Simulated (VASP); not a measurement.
# HC128 (a cell with a defect) in VASP: single point with PBEsol

Aim: the single point of HC128 (a cell with a defect) with PBEsol.

Program: VASP 6.6.1. These are calculated values, not measurements. Logs are shortened: lines on timing, memory, paths and dates and some standing lists are left out, and cuts for length are marked.

## Step 1: The cell of the first run

The cell holds a defect, 129 atoms: a = 10.052 Å, b = 10.052 Å, c = 10.052 Å, α = 60.00°, β = 60.00°, γ = 60.00°.

## Step 2: Single point, PBEsol

File INCAR:

```
  ALGO = Normal
  EDIFF = 1E-7
  ENCUT = 520
  GGA = PS
  ISIF = 2
  ISMEAR = -1
  ISYM = 0
  LASPH = True
  LCHARG = False
  LREAL = Auto
  LWAVE = False
  NBANDS = 326
  NELECT = 512.0
  NELM = 80
  PREC = Accurate
  SIGMA = 0.05
```

File KPOINTS:

```
Automatic mesh
0
Gamma
  1 1 1
  0.25 0.25 0.25
```

File POSCAR:

```
HC128
1.0
    0.0000000000      7.1076060000      7.1076060000
    7.1076060000      0.0000000000      7.1076060000
    7.1076060000      7.1076060000      0.0000000000
C H
128 1
Direct
    0.9995370000      0.9995960000      0.0004660000
    0.4995430000      0.9997790000      0.0004630000
    0.9995340000      0.4994490000      0.0004640000
    0.9996390000      0.9995690000      0.5005970000
    0.2488910000      0.2488560000      0.2504080000
    0.4988470000      0.4990230000      0.9994730000
[... 121 lines left out ...]
    0.5622410000      0.8124590000      0.8132800000
    0.4703200000      0.5300860000      0.3431980000
```

Potentials or basis: VASP PAW PBE potentials, release 64 (C, H).

On the command line:

```
cat potpaw_PBE.64/C/POTCAR potpaw_PBE.64/H/POTCAR > POTCAR
mpirun -np 1 vasp_std > vasp.out
```

OUTCAR:

```text
EDIFF = 1E-7
   ENCUT = 520
   GGA = PS
   ISIF = 2
   ISMEAR = -1
   ISYM = 0
   LASPH = True
   LREAL = Auto
   NELECT = 512.0
   NELM = 80
   PREC = Accurate

 ion  position               nearest neighbor table
   1  1.000  1.000  0.000-  55 1.54 114 1.54  85 1.54  17 1.54
   2  0.500  1.000  0.000-  88 1.54  59 1.54 113 1.54  18 1.54
   3  1.000  0.499  0.000-  61 1.54  81 1.54 119 1.54  19 1.54
   4  1.000  1.000  0.501-  93 1.54 120 1.54  49 1.54  20 1.54
   5  0.249  0.249  0.250-  21 1.53  82 1.54 115 1.54  50 1.54
   6  0.499  0.499  0.999-  63 1.53  83 1.54 116 1.54  22 1.55
[... 32 lines left out ...]
  39  1.000  1.000  0.751-  20 1.54  92 1.54 127 1.54  55 1.54
  40  0.249  0.249  0.501- 117 1.54  86 1.54  21 1.54  56 1.54
  41  0.493  0.490  0.241- 129 1.16  22 1.49 118 1.50  87 1.54  57 1.96
  42  0.750  0.750  0.000-  88 1.54 119 1.54  32 1.54  58 1.54
  43  0.499  1.000  0.751-  89 1.54  23 1.54 128 1.54  59 1.54
  44  0.750  0.249  0.501-  90 1.53  24 1.54 120 1.54  60 1.54
  45  1.000  0.500  0.751- 122 1.54  25 1.54  96 1.54  61 1.54
  46  0.250  0.750  0.501- 123 1.53  26 1.54  93 1.54  62 1.54
  47  0.499  0.500  0.752-  28 1.52  63 1.53 125 1.54  94 1.54
  48  0.750  0.750  0.501-  64 1.54  95 1.54  29 1.54 126 1.54
  49  0.062  0.062  0.313-   4 1.54  99 1.54  66 1.54  33 1.54
  50  0.312  0.312  0.063-  34 1.54   5 1.54 100 1.54  67 1.54
  51  0.562  0.061  0.313- 102 1.52  35 1.53   7 1.54  68 1.54
  52  0.812  0.312  0.063-   8 1.54 103 1.54  65 1.54  36 1.54
  53  0.060  0.562  0.313-  71 1.52  37 1.53   9 1.54 105 1.54
  54  0.312  0.812  0.063-  10 1.53  72 1.54  97 1.54  38 1.54
  55  0.062  0.062  0.813-   1 1.54 106 1.54  73 1.54  39 1.54
  56  0.312  0.312  0.563- 107 1.53  74 1.54  11 1.54  40 1.54
  57  0.572  0.571  0.320- 129 1.16  75 1.49 108 1.50  12 1.54  41 1.96
  58  0.812  0.812  0.063-  69 1.54  98 1.54  13 1.54  42 1.54
  59  0.562  0.062  0.813-  76 1.54   2 1.54 109 1.54  43 1.54
  60  0.812  0.312  0.563-  70 1.54  14 1.54 110 1.54  44 1.54
  61  0.062  0.562  0.813- 111 1.54   3 1.54  78 1.54  45 1.54
  62  0.312  0.812  0.564- 101 1.54  15 1.54  79 1.54  46 1.54
  63  0.562  0.562  0.813-   6 1.53  47 1.53  80 1.54 112 1.54
[... 63 lines left out ...]
 127  0.062  0.812  0.813-  69 1.54  15 1.54  39 1.54 111 1.54
 128  0.562  0.812  0.813-  16 1.54  43 1.54 112 1.54  72 1.54
 129  0.470  0.530  0.343-  57 1.16  41 1.16

IMPORTANT INFORMATION: All symmetrisations will be switched off!
NOSYMM: (Re-)initialisation of all symmetry stuff for point group C_1.

----------------------------------------------------------------------------------------

                                     Primitive cell

  volume of cell :     718.1250

  direct lattice vectors                    reciprocal lattice vectors
     0.000000000  7.107606000  7.107606000    -0.070347175  0.070347175  0.070347175
     7.107606000  0.000000000  7.107606000     0.070347175 -0.070347175  0.070347175
     7.107606000  7.107606000  0.000000000     0.070347175  0.070347175 -0.070347175

  length of vectors
    10.051672801 10.051672801 10.051672801     0.121844881  0.121844881  0.121844881

  position of ions in fractional coordinates (direct lattice)
     0.999537000  0.999596000  0.000466000
     0.499543000  0.999779000  0.000463000
     0.999534000  0.499449000  0.000464000
     0.999639000  0.999569000  0.500597000
     0.248891000  0.248856000  0.250408000
     0.498847000  0.499023000  0.999473000
[... 121 lines left out ...]
     0.562241000  0.812459000  0.813280000
     0.470320000  0.530086000  0.343198000

  ion indices of the primitive-cell ions
   primitive index   ion index
                 1           1
                 2           2
                 3           3
                 4           4
                 5           5
                 6           6
[... 121 lines left out ...]
               128         128
               129         129

----------------------------------------------------------------------------------------

 KPOINTS: Automatic mesh

Automatic generation of k-mesh.
   k-points           NKPTS =      4   k-points in BZ     NKDIM =      4   number of bands    NBANDS=    326
   number of dos      NEDOS =    301   number of ions     NIONS =    129
   total plane-waves  NPLWV = 512000
   dimension x,y,z NGX =    80 NGY =   80 NGZ =   80
   dimension x,y,z NGXF=   160 NGYF=  160 NGZF=  160
   ions per type =             128   1
   NGX,Y,Z   is equivalent  to a cutoff of  13.23, 13.23, 13.23 a.u.
   NGXF,Y,Z  is equivalent  to a cutoff of  26.46, 26.46, 26.46 a.u.
 SYSTEM =  unknown system
   PREC   = accura    normal or accurate (medium, high low for compatibility)
   ISTART =      0    job   : 0-new  1-cont  2-samecut
   ICHARG =      2    charge: 1-file 2-atom 10-const
   ISPIN  =      1    spin polarized calculation?
   LNONCOLLINEAR =      F non collinear calculations
   LSORBIT =      F    spin-orbit coupling
   LASPH  =      T    aspherical Exc in radial PAW
   ENCUT  =  520.0 eV  38.22 Ry    6.18 a.u.  18.69 18.69 18.69*2*pi/ulx,y,z
   NELM   =     80;   NELMIN=  2; NELMDL= -5     # of ELM steps
   EDIFF  = 0.1E-06   stopping-criterion for ELM
   LREAL  =      T    real-space projection
   EDIFFG = 0.1E-05   stopping-criterion for IOM
   NSW    =      0    number of steps for IOM
   IBRION =     -1    ionic relax: 0-MD 1-quasi-New 2-CG
   NFREE  =      0    steps in history (QN), initial steepest desc. (CG)
   ISIF   =      2    stress and relaxation
   ISYM   =      0    0-nonsym 1-usesym 2-fastsym
   POTIM  = 0.5000    time-step for ionic-motion
   TEBEG  =    0.0;   TEEND  =   0.0 temperature during run
   PSTRESS=    0.0 pullay stress
   NELECT =     512.0000    total number of electrons
   NUPDOWN=      -1.0000    fix difference up-down
   EMIN   =  10.00;   EMAX   =-10.00  energy-range for DOS
   EFERMI =   0.00;   METHOD = LEGACY
   ISMEAR =    -1;   SIGMA  =   0.05  broadening in eV -4-tet -1-fermi 0-gaus
   EFERMI_NEDOS =   21; number of points for ismear=-14 and -15
   IALGO  =     38    algorithm
   IMIX   =      4    mixing-type and parameters
     AMIX     =   0.40;   BMIX     =  1.00
     AMIX_MAG =   1.60;   BMIX_MAG =  1.00
  volume/ion in A,a.u.               =       5.57        37.57
  Fermi-wavevector in a.u.,A,eV,Ry     =   1.462508  2.763739 29.101890  2.138929
  Thomas-Fermi vector in A             =   2.578713
   LORBIT       =      0    0 simple, 1 ext, 2 COOP (PROOUT), +10 PAW based schemes
   GGA     = PS    functional components
   LHFCALC =     F    Hartree Fock is set to
   AEXX    =    0.0000 exact exchange contribution
   IVDW    =     0    specifies the selected vdW correction
   LEPSILON=     F    determine dielectric tensor
   LRPA    =     F    only Hartree local field effects (RPA)
 non-spin polarized calculation
  energy-cutoff  :      520.00
  volume of cell :      718.12
 maximum number of plane-waves:     19360
 NGX is ok and might be reduce to    80

 number of electron     511.9999944 magnetization

 Free energy of the ion-electron system (eV)
  ---------------------------------------------------
  ext. energy  EPLUGINS =         0.00000000
  ---------------------------------------------------
  free energy    TOTEN  =     -1237.36575757 eV

  energy without entropy =    -1237.36575757  energy(sigma->0) =    -1237.36575757

 E-fermi :  10.8876     XC(G=0): -13.4813

 val. band max:        9.7561838781   @ k =   0.0000   0.2500   0.0000
 cond. band min:      11.9893371279   @ k =   0.0000   0.0000  -0.2500
 fundamental gap:      2.2331532497
 Fermi energy:        10.8875732527

 k-point     1 :       0.2500    0.2500    0.2500
  band No.  band energies     occupation
      1     -11.8063      2.00000
      2     -10.9742      2.00000
      3     -10.5237      2.00000
      4     -10.2299      2.00000
      5     -10.2166      2.00000
      6      -9.9455      2.00000
[... 260 lines left out ...]
    267      14.9958      0.00000
    268      15.1842      0.00000

 k-point     2 :       0.2500    0.0000    0.0000
  band No.  band energies     occupation
      1     -11.8106      2.00000
      2     -10.9502      2.00000
      3     -10.4845      2.00000
      4     -10.3202      2.00000
      5     -10.2119      2.00000
      6      -9.9661      2.00000
[... 260 lines left out ...]
    267      14.9814      0.00000
    268      15.1629      0.00000

 k-point     3 :       0.0000    0.0000   -0.2500
  band No.  band energies     occupation
      1     -11.8106      2.00000
      2     -10.9504      2.00000
      3     -10.4846      2.00000
      4     -10.3202      2.00000
      5     -10.2117      2.00000
      6      -9.9658      2.00000
[... 260 lines left out ...]
    267      14.9807      0.00000
    268      15.1650      0.00000

 k-point     4 :       0.0000    0.2500    0.0000
  band No.  band energies     occupation
      1     -11.8115      2.00000
      2     -10.9457      2.00000
      3     -10.4787      2.00000
      4     -10.3219      2.00000
      5     -10.2190      2.00000
      6      -9.9719      2.00000
[... 260 lines left out ...]
    267      15.0390      0.00000
    268      15.1297      0.00000
 [bands above 268 left out]

------------------------ aborting loop because EDIFF is reached ----------------------------------------

  FORCE on cell =-STRESS in cart. coord.  units (eV):
  Direction    XX          YY          ZZ          XY          YZ          ZX
  --------------------------------------------------------------------------------------
  -------------------------------------------------------------------------------------
  Total        2.8484472      3.0292616      2.6114070      4.2006081      4.2247938      3.9296705
  in kB        6.3550464      6.7584536      5.8261962      9.3717937      9.4257534      8.7673165
  external PRESSURE =       6.3132321 kB  Pullay stress =       0.0000000 kB

 VOLUME and BASIS-vectors are now :
 -----------------------------------------------------------------------------
  energy-cutoff  :      520.00
  volume of cell :      718.12
      direct lattice vectors                 reciprocal lattice vectors
     0.000000000  7.107606000  7.107606000    -0.070347175  0.070347175  0.070347175
     7.107606000  0.000000000  7.107606000     0.070347175 -0.070347175  0.070347175
     7.107606000  7.107606000  0.000000000     0.070347175  0.070347175 -0.070347175

 POSITION                                       TOTAL-FORCE (eV/Angst)
 -----------------------------------------------------------------------------------
      7.10805      7.10763     14.20905         0.047420      0.045229      0.039894
      7.10933      3.55385     10.65659         0.053759      0.046910      0.029407
      3.55318      7.10759     10.65418         0.045206      0.053452      0.042904
     10.66259     10.66309     14.20958         0.045613      0.046702      0.044277
      3.54857      3.54882      3.53779         0.042236      0.048362      0.037853
     10.65072     10.64947      7.09247         0.058732      0.055705      0.082223
[... 121 lines left out ...]
     11.55511      9.77666      9.77083        -0.054246     -0.043434     -0.041139
      6.20696      5.78217      7.11049        -0.000270      0.000615      0.002767
 -----------------------------------------------------------------------------------
    total drift:                               -0.013575     -0.017279      0.217816

  FREE ENERGIE OF THE ION-ELECTRON SYSTEM (eV)
  ---------------------------------------------------
  free  energy   TOTEN  =     -1237.3657575724 eV

  energy  without entropy=    -1237.3657575716  energy(sigma->0) =    -1237.36575757
```

It took 61 min on 1 thread of Oxide Virtual Turin-like, shared host; peak memory 1.2 GiB.

Results:

- Free energy: -1237.3658 eV
- Largest force: 0.196 eV/Å

Forces on the atoms (eV/Å):
```
C    0.047  0.045  0.040
C    0.054  0.047  0.029
C    0.045  0.053  0.043
C    0.046  0.047  0.044
C    0.042  0.048  0.038
C    0.059  0.056  0.082
C    0.038  0.044  0.041
C    0.043  0.053  0.045
C    0.046  0.040  0.046
C    0.048  0.050  0.041
C    0.049  0.048  0.041
C    0.017  0.032 -0.002
C    0.034  0.044  0.020
C    0.046  0.047  0.041
C    0.039  0.043  0.044
C    0.047  0.044  0.037
C   -0.047 -0.045 -0.051
C   -0.043 -0.043 -0.045
C   -0.047 -0.038 -0.035
C   -0.044 -0.046 -0.044
C   -0.035 -0.031 -0.016
C   -0.059 -0.057 -0.031
C   -0.042 -0.045 -0.035
C   -0.041 -0.043 -0.034
C   -0.047 -0.050 -0.036
C   -0.044 -0.038 -0.041
C   -0.042 -0.044 -0.037
C   -0.042 -0.035 -0.046
C   -0.049 -0.045 -0.031
C   -0.044 -0.049 -0.044
C   -0.043 -0.040 -0.048
C   -0.045 -0.046 -0.041
C    0.045  0.043  0.046
C    0.047  0.046  0.047
C    0.052  0.066  0.039
C    0.047  0.048  0.044
C    0.072  0.050  0.045
C    0.046  0.040  0.045
C    0.047  0.049  0.041
C    0.044  0.047  0.042
C    0.148  0.110  0.069
C    0.046  0.046  0.028
C    0.057  0.047  0.034
C    0.038  0.037  0.039
C    0.049  0.055  0.039
C    0.033  0.034  0.039
C    0.044  0.040  0.068
C    0.035  0.036  0.034
C   -0.043 -0.044 -0.043
C   -0.039 -0.039 -0.030
C   -0.046 -0.062 -0.037
C   -0.044 -0.048 -0.046
C   -0.074 -0.040 -0.035
C   -0.044 -0.038 -0.040
C   -0.047 -0.046 -0.046
C   -0.042 -0.039 -0.026
C   -0.062 -0.107 -0.150
C   -0.043 -0.041 -0.037
C   -0.052 -0.045 -0.042
C   -0.047 -0.047 -0.038
C   -0.045 -0.054 -0.046
C   -0.040 -0.046 -0.043
C   -0.048 -0.048 -0.076
C   -0.047 -0.046 -0.042
C    0.044  0.052  0.046
C    0.044  0.040  0.050
C    0.042  0.044  0.046
C    0.047  0.046  0.031
C    0.048  0.046  0.033
C    0.044  0.046  0.045
C    0.062  0.026  0.030
C    0.047  0.034  0.037
C    0.048  0.045  0.042
C    0.043  0.043  0.035
C    0.027  0.063  0.063
C    0.051  0.049  0.035
C    0.046  0.045  0.034
C    0.041  0.046  0.042
C    0.020  0.027  0.029
C    0.042  0.037  0.044
C   -0.045 -0.046 -0.036
C   -0.043 -0.046 -0.031
C   -0.028 -0.037 -0.025
C   -0.044 -0.048 -0.049
C   -0.044 -0.041 -0.042
C   -0.046 -0.047 -0.035
C   -0.019 -0.039 -0.022
C   -0.047 -0.041 -0.036
C   -0.051 -0.043 -0.047
C   -0.043 -0.054 -0.037
C   -0.077 -0.068 -0.052
C   -0.047 -0.046 -0.044
C   -0.041 -0.045 -0.046
C   -0.046 -0.042 -0.045
C   -0.043 -0.050 -0.040
C   -0.046 -0.051 -0.046
C    0.049  0.040  0.046
C    0.049  0.046  0.031
C    0.044  0.047  0.050
C    0.041  0.040  0.053
C    0.042  0.043  0.047
C    0.046  0.055  0.045
C    0.040  0.048  0.040
C    0.046  0.049  0.035
C    0.046  0.042  0.033
C    0.047  0.050  0.043
C    0.044  0.051  0.057
C    0.045  0.017  0.048
C    0.042  0.041  0.035
C    0.033  0.022  0.035
C    0.047  0.050  0.036
C    0.034  0.041  0.043
C   -0.045 -0.040 -0.038
C   -0.044 -0.045 -0.047
C   -0.045 -0.047 -0.025
C   -0.040 -0.017 -0.025
C   -0.047 -0.047 -0.038
C   -0.054 -0.012 -0.042
C   -0.042 -0.048 -0.037
C   -0.046 -0.044 -0.044
C   -0.046 -0.038 -0.046
C   -0.046 -0.051 -0.044
C   -0.054 -0.051 -0.038
C   -0.053 -0.062 -0.038
C   -0.041 -0.043 -0.040
C   -0.054 -0.043 -0.036
C   -0.044 -0.046 -0.045
C   -0.054 -0.043 -0.041
H    0.000  0.001  0.003
```

Levels at points of the mesh, in eV from the Fermi level:
| k point | band 254 | band 255 | band 256 | band 257 | band 258 | band 259 |
| --- | --- | --- | --- | --- | --- | --- |
| (0.25, 0.25, 0.25) | -1.69 | -1.20 | -1.20 | 1.24 | 3.35 | 3.45 |

Caveat: the cell carries a net charge on a neutralising background, which shifts energy and pressure; the cell is charged against a uniform background, so pressure and absolute levels hang on convention; the PAW data sets were made with another functional, which shifts forces and pressure a little.
